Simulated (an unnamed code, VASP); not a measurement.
One calculation of ZrB2, two programs

```
Zr B
1.0
     3.16747    0.00000    0.00000
    -1.58374    2.74311    0.00000
     0.00000    0.00000    3.55140
Zr B
1 2
Direct
  0.00000 0.00000 0.00000
  0.33333 0.66667 0.50000
  0.66667 0.33333 0.50000
```

Alike in both runs: functional r2SCAN; k mesh 21 × 21 × 16; occupations gaussian, width 0.1 eV; no spin polarisation.

The unnamed code relaxed the structure, and its values are those at the end. VASP's run is a single point on that final structure, the one shown.

```csv
,VASP,unnamed code
version,VASP 6.6.1,unnamed code
potentials or method,"VASP PAW PBE potentials, release 64 (Zr_sv, B)","scalar-relativistic, plane waves, PAW"
plane-wave cutoff (eV),520,600
valence electrons in the cell,18,18
```

```csv
,VASP,unnamed code,unnamed code less VASP
gap on the k mesh at the Fermi level (eV),none,none,-
pressure (GPa),0.1,0.0,-0.07
```

VASP's potentials were made for PBE, not for r2SCAN. A gap of «none» marks a metal or a gap that the smearing closes.

Cost of the runs:

- unnamed code: 32 s of wall time on 4 threads of an Arm Neoverse V1, started by `dft run input.yaml --threads 4 --pin off --max-ram 10240MiB --backend cpu --events-out ev --progress --plain --runs-dir out`.

Each run was timed once on a host shared with other jobs, which can slow it. The unnamed code's time covers its whole relaxation, of 4 steps. The unnamed code was a development build.
